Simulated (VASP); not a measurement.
# GaN (R-3m) in VASP: notebook, part 2 of 2

VASP 6.6.1.

## Step 3: Single point, r2SCAN (epitaxial 111 strain +2.0%)

Contents of POSCAR:

```
GaN
1.0
   -0.0365827252      2.1141028138      2.1141028138
    2.1141028138     -0.0365827252      2.1141028138
    2.1141028138      2.1141028138     -0.0365827252
Ga N
1 1
Direct
    0.0000000000      0.0000000000      0.0000000000
    0.5000000000      0.5000000000      0.5000000000
```

Contents of INCAR.step1:

```
SYSTEM = GaN
ALGO     = Normal         ! electronic algorithm
EDIFF    = 1E-5           ! SCF threshold, eV
ENCUT    = 1460           ! plane-wave cutoff, eV
GGA      = PE             ! functional
GGA_COMPAT= .FALSE.      
ISMEAR   = 0              ! smearing method
LASPH    = .TRUE.         ! aspherical terms in the spheres
LCHARG   = .FALSE.        ! write CHGCAR
LREAL    = .FALSE.        ! projectors in reciprocal space
LWAVE    = .TRUE.         ! write WAVECAR
NBANDS   = 16             ! bands
NELM     = 120            ! most SCF steps
PREC     = Accurate       ! precision mode
SIGMA    = 0.01           ! smearing width, eV
```

Contents of INCAR.step2:

```
SYSTEM = GaN
ALGO     = Normal         ! electronic algorithm
EDIFF    = 1E-6           ! SCF threshold, eV
ENCUT    = 1460           ! plane-wave cutoff, eV
GGA_COMPAT= .FALSE.      
ISIF     = 2              ! what is computed and relaxed
ISMEAR   = 0              ! smearing method
ISTART   = 1            
LASPH    = .TRUE.         ! aspherical terms in the spheres
LCHARG   = .TRUE.         ! write CHGCAR
LELF     = .TRUE.         ! ELF
LMIXTAU  = .TRUE.       
LREAL    = .FALSE.        ! projectors in reciprocal space
LVHAR    = .TRUE.       
LWAVE    = .FALSE.        ! write WAVECAR
METAGGA  = R2SCAN         ! meta-GGA
NBANDS   = 16             ! bands
NELM     = 120            ! most SCF steps
PREC     = Accurate       ! precision mode
SIGMA    = 0.01           ! smearing width, eV
```

Contents of KPOINTS:

```
k-points
0
G
  10 10 10
  0 0 0
```

Potentials or basis: VASP PAW PBE potentials, release 64 (Ga_d, N_h).

The run is started by

```sh
cat potpaw_PBE.64/Ga_d/POTCAR potpaw_PBE.64/N_h/POTCAR > POTCAR
cp INCAR.step1 INCAR
mpirun -np 1 vasp_std > vasp.out
cp INCAR.step2 INCAR
mpirun -np 1 vasp_std > vasp.out
```

OUTCAR:

```text
SYSTEM = GaN
   EDIFF = 1E-6
   ENCUT = 1460
   ISIF = 2
   ISMEAR = 0
   ISTART = 1
   LASPH = .TRUE.
   LREAL = .FALSE.
   METAGGA = R2SCAN
   NELM = 120
   PREC = Accurate

 ion  position               nearest neighbor table
   1  0.000  0.000  0.000-   2 2.13   2 2.13   2 2.13   2 2.13   2 2.13   2 2.13
   2  0.500  0.500  0.500-   1 2.13   1 2.13   1 2.13   1 2.13   1 2.13   1 2.13

  LATTYP: Found a trigonal (rhomboedric) cell.
 ALAT       =     2.9900166739
 COS(alpha) =     0.4826236060

[... 647 lines left out ...]

  FORCE on cell =-STRESS in cart. coord.  units (eV):
  Direction    XX          YY          ZZ          XY          YZ          ZX
  --------------------------------------------------------------------------------------
  -------------------------------------------------------------------------------------
  Total       -0.7953628     -0.7953628     -0.7953628      0.4548749      0.4548749      0.4548749
  in kB      -65.7263945    -65.7263945    -65.7263945     37.5894965     37.5894965     37.5894965
  external PRESSURE =     -65.7263945 kB  Pullay stress =       0.0000000 kB

 VOLUME and BASIS-vectors are now :
 -----------------------------------------------------------------------------
  energy-cutoff  :     1460.00
  volume of cell :       19.39
      direct lattice vectors                 reciprocal lattice vectors
    -0.036582725  2.114102814  2.114102814    -0.230454988  0.234513034  0.234513034
     2.114102814 -0.036582725  2.114102814     0.234513034 -0.230454988  0.234513034
     2.114102814  2.114102814 -0.036582725     0.234513034  0.234513034 -0.230454988

 POSITION                                       TOTAL-FORCE (eV/Angst)
 -----------------------------------------------------------------------------------
      0.00000      0.00000      0.00000         0.000000      0.000000      0.000000
      2.09581      2.09581      2.09581         0.000000      0.000000     -0.000000
 -----------------------------------------------------------------------------------
    total drift:                                0.000000     -0.000000     -0.000000

  FREE ENERGIE OF THE ION-ELECTRON SYSTEM (eV)
  ---------------------------------------------------
  free  energy   TOTEN  =       -20.9564640969 eV

  energy  without entropy=      -20.9564640969  energy(sigma->0) =      -20.95646410
```

OSZICAR.step1:

```text
N       E                     dE             d eps       ncg     rms          rms(c)
DAV:   1     0.134310993079E+03    0.13431E+03   -0.16322E+04  4096   0.393E+03
DAV:   2    -0.605229389353E+00   -0.13492E+03   -0.12331E+03  4232   0.531E+02
DAV:   3    -0.127870426165E+02   -0.12182E+02   -0.11907E+02  4208   0.104E+02
DAV:   4    -0.129935972227E+02   -0.20655E+00   -0.20632E+00  4512   0.135E+01
DAV:   5    -0.129957081313E+02   -0.21109E-02   -0.21109E-02  4512   0.130E+00    0.722E+00
DAV:   6    -0.112313548909E+02    0.17644E+01   -0.44768E+00  5312   0.389E+01    0.186E+00
DAV:   7    -0.112185364703E+02    0.12818E-01   -0.19109E-01  4496   0.498E+00    0.118E+00
DAV:   8    -0.112056680241E+02    0.12868E-01   -0.37127E-02  4176   0.233E+00    0.292E-01
DAV:   9    -0.112042462155E+02    0.14218E-02   -0.50940E-03  5104   0.166E+00    0.751E-02
DAV:  10    -0.112042894274E+02   -0.43212E-04   -0.46424E-04  4672   0.277E-01    0.110E-02
DAV:  11    -0.112042921197E+02   -0.26923E-05   -0.29152E-05  4272   0.641E-02
   1 F= -.11204292E+02 E0= -.11204292E+02  d E =-.279050-118
```

Run time: 7.3 min. Hardware: 1 thread of Intel Xeon Platinum 8375C at 2.90GHz (Ice Lake), shared host; peak memory 0.39 GiB.

Results:

| Property | Result |
| --- | --- |
| Free energy | -20.9565 eV |
| Pressure | -6.6 GPa |
| Band gap on the k mesh | 0.87 eV (least direct gap 2.73 eV) |

Levels at points of the mesh, in eV from the valence-band top:
| k point | band 5 | band 6 | band 7 | band 8 | band 9 | band 10 | band 11 | band 12 | band 13 | band 14 |
| --- | --- | --- | --- | --- | --- | --- | --- | --- | --- | --- |
| (0.00, 0.00, 0.00) | -14.39 | -14.39 | -0.64 | -0.64 | -0.32 | 2.41 | 14.99 | 14.99 | 15.80 | 16.38 |
| (0.50, 0.00, 0.00) | -14.26 | -14.26 | -8.32 | -0.25 | -0.12 | 5.29 | 9.61 | 9.88 | 9.88 | 17.25 |
| (0.50, 0.50, 0.00) | -14.20 | -11.67 | -7.06 | -3.22 | -2.89 | 0.87 | 8.44 | 12.67 | 15.18 | 15.35 |
| (0.50, 0.50, 0.50) | -14.25 | -14.25 | -8.03 | -0.34 | -0.34 | 4.88 | 9.24 | 9.24 | 9.91 | 16.99 |

Caveat: the cell differs from its parent crystal (epitaxial 111 strain +2.0%); the cell stands under tension; the structure was generated, so it needn't be the stable form of GaN; the PAW data sets were made with another functional, which shifts forces and pressure a little. A k mesh can miss the band edges.

## Step 4: Single point, r2SCAN, non-collinear spin, zero start, spin-orbit coupling (epitaxial 111 strain +3.0%)

Contents of POSCAR:

```
GaN
1.0
   -0.0546884531      2.1170822382      2.1170822382
    2.1170822382     -0.0546884531      2.1170822382
    2.1170822382      2.1170822382     -0.0546884531
Ga N
1 1
Direct
    0.0000000000      0.0000000000      0.0000000000
    0.5000000000      0.5000000000      0.5000000000
```

Contents of INCAR.step1:

```
SYSTEM = GaN
ALGO     = Normal         ! electronic algorithm
EDIFF    = 1E-4           ! SCF threshold, eV
ENCUT    = 520            ! plane-wave cutoff, eV
GGA      = PE             ! functional
GGA_COMPAT= .FALSE.      
ISMEAR   = -1             ! smearing method
LASPH    = .TRUE.         ! aspherical terms in the spheres
LCHARG   = .FALSE.        ! write CHGCAR
LREAL    = .FALSE.        ! projectors in reciprocal space
LSORBIT  = .TRUE.         ! spin-orbit coupling
LWAVE    = .TRUE.         ! write WAVECAR
MAGMOM   = 0 0 0 0 0 0    ! initial moments
NBANDS   = 30             ! bands
NELM     = 150            ! most SCF steps
PREC     = Accurate       ! precision mode
SIGMA    = 0.02           ! smearing width, eV
```

Contents of INCAR.step2:

```
SYSTEM = GaN
ALGO     = Normal         ! electronic algorithm
EDIFF    = 1E-6           ! SCF threshold, eV
ENCUT    = 520            ! plane-wave cutoff, eV
GGA_COMPAT= .FALSE.      
ISIF     = 2              ! what is computed and relaxed
ISMEAR   = -1             ! smearing method
ISTART   = 1            
LASPH    = .TRUE.         ! aspherical terms in the spheres
LCHARG   = .TRUE.         ! write CHGCAR
LMIXTAU  = .TRUE.       
LORBIT   = 11             ! projections on sites
LORBMOM  = .TRUE.       
LREAL    = .FALSE.        ! projectors in reciprocal space
LSORBIT  = .TRUE.         ! spin-orbit coupling
LVHAR    = .TRUE.       
LWAVE    = .FALSE.        ! write WAVECAR
MAGMOM   = 0 0 0 0 0 0    ! initial moments
METAGGA  = R2SCAN         ! meta-GGA
NBANDS   = 30             ! bands
NELM     = 150            ! most SCF steps
PREC     = Accurate       ! precision mode
SIGMA    = 0.02           ! smearing width, eV
```

KPOINTS is that of step 3.

Potentials or basis: VASP PAW PBE potentials, release 64 (Ga_d, N).

The run is started by

```sh
cat potpaw_PBE.64/Ga_d/POTCAR potpaw_PBE.64/N/POTCAR > POTCAR
cp INCAR.step1 INCAR
mpirun -np 1 vasp_ncl > vasp.out
cp INCAR.step2 INCAR
mpirun -np 1 vasp_ncl > vasp.out
```

Run time: 4.7 min. Hardware: 1 thread of Intel Xeon 6975P-C (Granite Rapids), shared host; peak memory 0.28 GiB.

The run converged. Its results:

```yaml
Free_energy: -20.9269 eV
Pressure: -10.0 GPa
Net_moment: 0.00 μB per cell
Valence_electrons_inside_the_program's_atomic_spheres: Ga 11.53; N 3.74
```

Stress tensor (GPa, compression positive):
```
-9.98  5.42  5.42
 5.42 -9.98  5.42
 5.42  5.42 -9.98
```

Moments on the atoms (μB; x, y, z):
```
Ga  0.00 0.00 0.00
N   0.00 0.00 0.00
```

Caveat: the cell differs from its parent crystal (epitaxial 111 strain +3.0%); the cell stands under tension; the structure was generated, so it needn't be the stable form of GaN; the PAW data sets were made with another functional, which shifts forces and pressure a little.

## Step 5: Single point, r2SCAN, non-collinear spin, zero start, spin-orbit coupling (epitaxial 111 strain +4.0%)

Contents of POSCAR:

```
GaN
1.0
   -0.0727059848      2.1201498589      2.1201498589
    2.1201498589     -0.0727059848      2.1201498589
    2.1201498589      2.1201498589     -0.0727059848
Ga N
1 1
Direct
    0.0000000000      0.0000000000      0.0000000000
    0.5000000000      0.5000000000      0.5000000000
```

Contents of INCAR.step1:

```
PREC = Accurate ; ENCUT = 520
ISMEAR = -1 ; SIGMA = 0.02
LREAL = F ; LASPH = T
NELM = 150 ; MAGMOM = 0 0 0 0 0 0
LSORBIT = T ; GGA_COMPAT = F
NBANDS = 30 ; GGA = PE
ALGO = Normal ; EDIFF = 1E-4
LWAVE = T ; LCHARG = F
```

Contents of INCAR.step2:

```
PREC = Accurate ; ENCUT = 520
EDIFF = 1E-6 ; ISMEAR = -1
SIGMA = 0.02 ; LREAL = F
LASPH = T ; NELM = 150
ALGO = Normal ; ISIF = 2
LWAVE = F ; LCHARG = F
MAGMOM = 0 0 0 0 0 0 ; LORBIT = 11
LSORBIT = T ; GGA_COMPAT = F
LORBMOM = T ; METAGGA = R2SCAN
LMIXTAU = T ; NBANDS = 30
ISTART = 1
```

Contents of KPOINTS:

```
Automatic mesh
0
Gamma
  10 10 10
```

The run is started by

```sh
cat potpaw_PBE.64/Ga_d/POTCAR potpaw_PBE.64/N/POTCAR > POTCAR
cp INCAR.step1 INCAR
mpirun -np 1 vasp_ncl > vasp.out
cp INCAR.step2 INCAR
mpirun -np 1 vasp_ncl > vasp.out
```

Wall time 5.3 min (1 thread of Intel Xeon 6975P-C (Granite Rapids), shared host); peak memory 0.28 GiB.

The run converged. Its results:

```
Free energy                                           : -20.8841 eV
Pressure                                              : -13.1 GPa
Net moment                                            : 0.00 μB per cell
Valence electrons inside the program's atomic spheres : Ga 11.50; N 3.72
```

Stress tensor (GPa, compression positive):
```
-13.09   6.90   6.90
  6.90 -13.09   6.90
  6.90   6.90 -13.09
```

Moments on the atoms (μB; x, y, z):
```
Ga  0.00 0.00 0.00
N   0.00 0.00 0.00
```

Caveat: the cell differs from its parent crystal (epitaxial 111 strain +4.0%); the cell stands under tension; the structure was generated, so it needn't be the stable form of GaN; the PAW data sets were made with another functional, which shifts forces and pressure a little.

## Step 6: Summary

```csv
potentials or basis,spin,cell,cutoff (eV),smearing,gap on the mesh (eV),pressure (GPa),moment (μB)
"VASP PAW PBE potentials, release 64 (Ga_d, N_h)",off,"a = 2.986 Å, angles 60.6°, 2 atoms",1460,gaussian 0.01 eV,1.03,-2.9,-
"VASP PAW PBE potentials, release 64 (Ga_d, N_h)",off,"a = 2.990 Å, angles 61.1°, 2 atoms",1460,gaussian 0.01 eV,0.87,-6.6,-
"VASP PAW PBE potentials, release 64 (Ga_d, N)","non-collinear, zero start, SOC","a = 2.995 Å, angles 61.7°, 2 atoms",520,fermi-dirac 0.02 eV,-,-10.0,0.00
"VASP PAW PBE potentials, release 64 (Ga_d, N)","non-collinear, zero start, SOC","a = 2.999 Å, angles 62.3°, 2 atoms",520,fermi-dirac 0.02 eV,-,-13.1,0.00
```

Alike in all rows: task single point; level r2SCAN; k mesh 10 × 10 × 10.

Caveats: the structure was generated, so it needn't be the stable form of GaN; the PAW data sets were made with another functional, which shifts forces and pressure a little; the cell stands under tension (at least some runs).

Absolute energies hang on the potentials; compare differences alone.
